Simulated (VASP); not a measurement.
# TaC (Fm-3m) in VASP: a series of runs

TaC is run at these levels: LDA, PBE, revPBE; tasks: single point.

Everything below comes from runs of VASP 6.6.1. Logs are shortened: lines on timing, memory, paths and dates and some standing lists are left out, and cuts for length are marked.

## 1. The cell of the first run

The structure is cubic, space group Fm-3m (No. 225). The conventional cell has a = 4.386 Å, b = 4.386 Å, c = 4.386 Å, α = 90.00°, β = 90.00°, γ = 90.00°. Within 2.9 Å of Ta (site symmetry m-3m) lie 6 C at 2.19 Å. C (site symmetry m-3m) has 6 Ta at 2.19 Å within 2.9 Å.

## 2. Single point, LDA

INCAR

```
SYSTEM = TaC
  PREC = Accurate
  ENCUT = 600
  EDIFF = 1E-6
  ISMEAR = -1
  SIGMA = 0.05
  LREAL = .False.
  LASPH = .True.
  NELM = 120
  ALGO = Normal
  ISIF = 2
  LWAVE = .False.
  LCHARG = .True.
  GGA = CA
  LELF = .True.
  LVHAR = .True.
  NBANDS = 14
  GGA_COMPAT = .False.
```

KPOINTS

```
regular mesh
0
Gamma
  10 10 10
  0 0 0
```

POSCAR

```
TaC
1.0
    0.0000000000      2.1929557765      2.1929557765
    2.1929557765      0.0000000000      2.1929557765
    2.1929557765      2.1929557765      0.0000000000
Ta C
1 1
Direct
    0.0000000000      0.0000000000      0.0000000000
    0.5000000000      0.5000000000      0.5000000000
```

Potentials or basis: VASP PAW LDA potentials, release 64 (Ta_pv, C).

On the command line:

```sh
$ cat potpaw_LDA.64/Ta_pv/POTCAR potpaw_LDA.64/C/POTCAR > POTCAR
$ mpirun -np 1 vasp_std > vasp.out
```

OUTCAR:

```text
SYSTEM = TaC
   PREC = Accurate
   ENCUT = 600
   EDIFF = 1E-6
   ISMEAR = -1
   LREAL = .False.
   LASPH = .True.
   NELM = 120
   ISIF = 2
   GGA = CA

 ion  position               nearest neighbor table
   1  0.000  0.000  0.000-   2 2.19   2 2.19   2 2.19   2 2.19   2 2.19   2 2.19
   2  0.500  0.500  0.500-   1 2.19   1 2.19   1 2.19   1 2.19   1 2.19   1 2.19

  LATTYP: Found a face centered cubic cell.
 ALAT       =     4.3859115530

  Lattice vectors:

 A1 = (   0.0000000000,   2.1929557765,   2.1929557765)
 A2 = (   2.1929557765,   0.0000000000,   2.1929557765)
 A3 = (   2.1929557765,   2.1929557765,   0.0000000000)

Analysis of symmetry for initial positions (statically):
=====================================================================
 Subroutine PRICEL returns:
 Original cell was already a primitive cell.

 Routine SETGRP: Setting up the symmetry group for a
 face centered cubic supercell.

 Subroutine GETGRP returns: Found 48 space group operations
 (whereof 48 operations were pure point group operations)
 out of a pool of 48 trial point group operations.

The static configuration has the point symmetry O_h .

Analysis of symmetry for dynamics (positions and initial velocities):
=====================================================================
 Subroutine PRICEL returns:
 Original cell was already a primitive cell.

 Routine SETGRP: Setting up the symmetry group for a
 face centered cubic supercell.

 Subroutine GETGRP returns: Found 48 space group operations
 (whereof 48 operations were pure point group operations)
 out of a pool of 48 trial point group operations.

The dynamic configuration has the point symmetry O_h .

 Subroutine INISYM returns: Found 48 space group operations
 (whereof 48 operations are pure point group operations),
 and found     1 'primitive' translations

----------------------------------------------------------------------------------------

                                     Primitive cell

  volume of cell :      21.0921

  direct lattice vectors                    reciprocal lattice vectors
     0.000000000  2.192955776  2.192955776    -0.228002774  0.228002774  0.228002774
     2.192955776  0.000000000  2.192955776     0.228002774 -0.228002774  0.228002774
     2.192955776  2.192955776  0.000000000     0.228002774  0.228002774 -0.228002774

  length of vectors
     3.101307801  3.101307801  3.101307801     0.394912389  0.394912389  0.394912389

  position of ions in fractional coordinates (direct lattice)
     0.000000000  0.000000000  0.000000000
     0.500000000  0.500000000  0.500000000

  ion indices of the primitive-cell ions
   primitive index   ion index
                 1           1
                 2           2

----------------------------------------------------------------------------------------

 KPOINTS: regular mesh

Automatic generation of k-mesh.
 Grid dimensions read from file:
 generate k-points for:   10   10   10

 Generating k-lattice:

  Cartesian coordinates                     Fractional coordinates (reciprocal lattice)
    -0.022800277  0.022800277  0.022800277     0.100000000  0.000000000  0.000000000
     0.022800277 -0.022800277  0.022800277     0.000000000  0.100000000  0.000000000
     0.022800277  0.022800277 -0.022800277     0.000000000  0.000000000  0.100000000

  Length of vectors
     0.039491239  0.039491239  0.039491239

  Shift w.r.t. Gamma in fractional coordinates (k-lattice)
     0.000000000  0.000000000  0.000000000

 Subroutine IBZKPT returns following result:
 ===========================================

 Found     47 irreducible k-points:

 Following reciprocal coordinates:
            Coordinates               Weight
  0.000000  0.000000  0.000000      1.000000
  0.100000  0.000000  0.000000      8.000000
  0.200000  0.000000  0.000000      8.000000
  0.300000  0.000000  0.000000      8.000000
  0.400000  0.000000  0.000000      8.000000
  0.500000  0.000000  0.000000      4.000000
[... 16 lines left out ...]
  0.300000  0.300000  0.000000      6.000000
  0.400000  0.300000  0.000000     24.000000
 [... further k-points ...]
   k-points           NKPTS =     47   k-points in BZ     NKDIM =     47   number of bands    NBANDS=     14
   number of dos      NEDOS =    301   number of ions     NIONS =      2
   total plane-waves  NPLWV =  21952
   dimension x,y,z NGX =    28 NGY =   28 NGZ =   28
   dimension x,y,z NGXF=    56 NGYF=   56 NGZF=   56
   ions per type =               1   1
   NGX,Y,Z   is equivalent  to a cutoff of  15.01, 15.01, 15.01 a.u.
   NGXF,Y,Z  is equivalent  to a cutoff of  30.02, 30.02, 30.02 a.u.
 SYSTEM =  TaC
   PREC   = accura    normal or accurate (medium, high low for compatibility)
   ISTART =      0    job   : 0-new  1-cont  2-samecut
   ICHARG =      2    charge: 1-file 2-atom 10-const
   ISPIN  =      1    spin polarized calculation?
   LNONCOLLINEAR =      F non collinear calculations
   LSORBIT =      F    spin-orbit coupling
   LASPH  =      T    aspherical Exc in radial PAW
   ENCUT  =  600.0 eV  44.10 Ry    6.64 a.u.   6.19  6.19  6.19*2*pi/ulx,y,z
   NELM   =    120;   NELMIN=  2; NELMDL= -5     # of ELM steps
   EDIFF  = 0.1E-05   stopping-criterion for ELM
   LREAL  =      F    real-space projection
   EDIFFG = 0.1E-04   stopping-criterion for IOM
   NSW    =      0    number of steps for IOM
   IBRION =     -1    ionic relax: 0-MD 1-quasi-New 2-CG
   NFREE  =      0    steps in history (QN), initial steepest desc. (CG)
   ISIF   =      2    stress and relaxation
   ISYM   =      2    0-nonsym 1-usesym 2-fastsym
   POTIM  = 0.5000    time-step for ionic-motion
   TEBEG  =    0.0;   TEEND  =   0.0 temperature during run
   PSTRESS=    0.0 pullay stress
   NELECT =      15.0000    total number of electrons
   NUPDOWN=      -1.0000    fix difference up-down
   EMIN   =  10.00;   EMAX   =-10.00  energy-range for DOS
   EFERMI =   0.00;   METHOD = LEGACY
   ISMEAR =    -1;   SIGMA  =   0.05  broadening in eV -4-tet -1-fermi 0-gaus
   EFERMI_NEDOS =   21; number of points for ismear=-14 and -15
   IALGO  =     38    algorithm
   IMIX   =      4    mixing-type and parameters
     AMIX     =   0.40;   BMIX     =  1.00
     AMIX_MAG =   1.60;   BMIX_MAG =  1.00
  volume/ion in A,a.u.               =      10.55        71.17
  Fermi-wavevector in a.u.,A,eV,Ry     =   1.461275  2.761410 29.052867  2.135326
  Thomas-Fermi vector in A             =   2.577626
   LORBIT       =      0    0 simple, 1 ext, 2 COOP (PROOUT), +10 PAW based schemes
   GGA     = CA    functional components
   LHFCALC =     F    Hartree Fock is set to
   AEXX    =    0.0000 exact exchange contribution
   IVDW    =     0    specifies the selected vdW correction
   LEPSILON=     F    determine dielectric tensor
   LRPA    =     F    only Hartree local field effects (RPA)
 non-spin polarized calculation
  energy-cutoff  :      600.00
  volume of cell :       21.09
 maximum number of plane-waves:       725
 NGX is ok and might be reduce to    28
   NGX = 13   NGY = 13   NGZ = 13

 number of electron      15.0000000 magnetization

 Free energy of the ion-electron system (eV)
  ---------------------------------------------------
  ext. energy  EPLUGINS =         0.00000000
  ---------------------------------------------------
  free energy    TOTEN  =       -24.28886944 eV

  energy without entropy =      -24.28680265  energy(sigma->0) =      -24.28783605

 E-fermi :   8.7073     XC(G=0): -13.6224

 val. band max:        8.6631354790   @ k =   0.2000   0.0000   0.0000
 cond. band min:       8.9182867830   @ k =  -0.4000   0.3000   0.0000
 fundamental gap:      0.2551513040
 Fermi energy:         8.7072553564

 k-point     1 :       0.0000    0.0000    0.0000
  band No.  band energies     occupation
      1     -25.9185      2.00000
      2     -25.9185      2.00000
      3     -25.9185      2.00000
      4      -6.1529      2.00000
      5       7.3384      2.00000
      6       7.3384      2.00000
      7       7.3384      2.00000
      8       8.3349      1.99883
      9       8.3349      1.99883
     10       8.3349      1.99883
     11       9.4749      0.00000
     12       9.4749      0.00000
     13      16.1182      0.00000
     14      18.9656      0.00000

 k-point     2 :       0.1000    0.0000    0.0000
  band No.  band energies     occupation
      1     -26.0075      2.00000
      2     -25.9272      2.00000
      3     -25.9272      2.00000
      4      -5.8490      2.00000
      5       6.1518      2.00000
      6       6.6074      2.00000
      7       6.6074      2.00000
      8       7.9290      2.00000
      9       7.9290      2.00000
     10       8.9737      0.00966
     11      11.2043      0.00000
     12      11.2043      0.00000
     13      16.6106      0.00000
     14      19.7100      0.00000

 k-point     3 :       0.2000    0.0000    0.0000
  band No.  band energies     occupation
      1     -26.2337      2.00000
      2     -25.9498      2.00000
      3     -25.9498      2.00000
      4      -5.0020      2.00000
      5       4.3600      2.00000
      6       5.1336      2.00000
      7       5.1336      2.00000
      8       8.6631      1.41464
      9       8.6631      1.41464
     10       9.5845      0.00000
     11      13.6426      0.00000
     12      13.6426      0.00000
     13      17.6263      0.00000
     14      20.9958      0.00000

 k-point     4 :       0.3000    0.0000    0.0000
  band No.  band energies     occupation
      1     -26.5013      2.00000
      2     -25.9776      2.00000
      3     -25.9776      2.00000
      4      -3.7764      2.00000
      5       2.5760      2.00000
      6       3.9991      2.00000
      7       3.9991      2.00000
      8       9.8380      0.00000
      9       9.8380      0.00000
     10      10.3333      0.00000
     11      16.1226      0.00000
     12      16.1226      0.00000
     13      17.8129      0.00000
     14      20.9896      0.00000

 k-point     5 :       0.4000    0.0000    0.0000
  band No.  band energies     occupation
      1     -26.7091      2.00000
      2     -25.9998      2.00000
      3     -25.9998      2.00000
      4      -2.3742      2.00000
      5       0.9312      2.00000
      6       3.3018      2.00000
      7       3.3018      2.00000
      8      11.0760      0.00000
      9      11.0760      0.00000
     10      11.5351      0.00000
     11      16.1010      0.00000
[... 276 lines left out ...]
 k-point    22 :      -0.2000    0.2000    0.0000
  band No.  band energies     occupation
      1     -26.4531      2.00000
      2     -26.1511      2.00000
      3     -25.9682      2.00000
      4      -3.5163      2.00000
      5       2.2928      2.00000
      6       3.7824      2.00000
      7       4.1959      2.00000
      8       9.0585      0.00178
      9      11.2178      0.00000
     10      11.5543      0.00000
     11      13.1715      0.00000
     12      18.0572      0.00000
     13      18.1742      0.00000
     14      20.9905      0.00000

 k-point    23 :       0.3000    0.3000    0.0000
  band No.  band energies     occupation
      1     -26.4458      2.00000
      2     -26.1175      2.00000
      3     -26.1175      2.00000
      4      -3.9666      2.00000
      5       2.5041      2.00000
      6       4.8609      2.00000
      7       6.4446      2.00000
      8       6.4446      2.00000
      9      10.7487      0.00000
     10      12.7767      0.00000
     11      12.7767      0.00000
     12      15.6893      0.00000
     13      20.8643      0.00000
     14      21.0395      0.00000

 k-point    24 :       0.4000    0.3000    0.0000
  band No.  band energies     occupation
      1     -26.5550      2.00000
      2     -26.1762      2.00000
      3     -26.1493      2.00000
      4      -3.6963      2.00000
      5       2.6918      2.00000
      6       4.2440      2.00000
      7       6.0560      2.00000
      8       6.9421      2.00000
      9      11.7097      0.00000
     10      13.0527      0.00000
     11      13.2845      0.00000
     12      16.6734      0.00000
     13      19.8038      0.00000
     14      21.0119      0.00000

 [... further k-points ...]

------------------------ aborting loop because EDIFF is reached ----------------------------------------

  FORCE on cell =-STRESS in cart. coord.  units (eV):
  Direction    XX          YY          ZZ          XY          YZ          ZX
  --------------------------------------------------------------------------------------
  -------------------------------------------------------------------------------------
  Total        1.1698812      1.1698812      1.1698812      0.0000000      0.0000000      0.0000000
  in kB       88.8654066     88.8654066     88.8654066      0.0000000      0.0000000      0.0000000
  external PRESSURE =      88.8654066 kB  Pullay stress =       0.0000000 kB

 VOLUME and BASIS-vectors are now :
 -----------------------------------------------------------------------------
  energy-cutoff  :      600.00
  volume of cell :       21.09
      direct lattice vectors                 reciprocal lattice vectors
     0.000000000  2.192955776  2.192955776    -0.228002774  0.228002774  0.228002774
     2.192955776  0.000000000  2.192955776     0.228002774 -0.228002774  0.228002774
     2.192955776  2.192955776  0.000000000     0.228002774  0.228002774 -0.228002774

 POSITION                                       TOTAL-FORCE (eV/Angst)
 -----------------------------------------------------------------------------------
      0.00000      0.00000      0.00000         0.000000      0.000000      0.000000
      2.19296      2.19296      2.19296        -0.000000     -0.000000     -0.000000
 -----------------------------------------------------------------------------------
    total drift:                                0.000000      0.000000      0.000000

  FREE ENERGIE OF THE ION-ELECTRON SYSTEM (eV)
  ---------------------------------------------------
  free  energy   TOTEN  =       -24.2888694428 eV

  energy  without entropy=      -24.2868026490  energy(sigma->0) =      -24.28783605
```

Wall time 12 s (1 thread of Intel Xeon Platinum 8488C (Sapphire Rapids), shared host); peak memory 0.15 GiB.

What came out:

* Free energy: -24.2889 eV
* Pressure: 8.9 GPa
* Band gap on the k mesh: zero (an odd number of electrons rules out a gap without spin polarisation)

Levels at points of the mesh, in eV from the Fermi level:
```csv
k point,band 4,band 5,band 6,band 7,band 8,band 9,band 10,band 11,band 12,band 13
"(0.00, 0.00, 0.00)",-14.86,-1.37,-1.37,-1.37,-0.37,-0.37,-0.37,0.77,0.77,7.41
"(0.50, 0.00, 0.00)",-10.00,-8.92,-5.64,-5.64,2.96,2.96,4.03,5.78,10.61,10.61
"(0.50, 0.50, 0.00)",-12.75,-4.75,-4.42,-1.61,-1.61,2.87,4.44,4.44,7.53,9.01
```

Caveat: the cell stands under pressure; spin-orbit coupling is left out, which moves the levels of the heavy elements.

(Continued in part 2 of 2.)
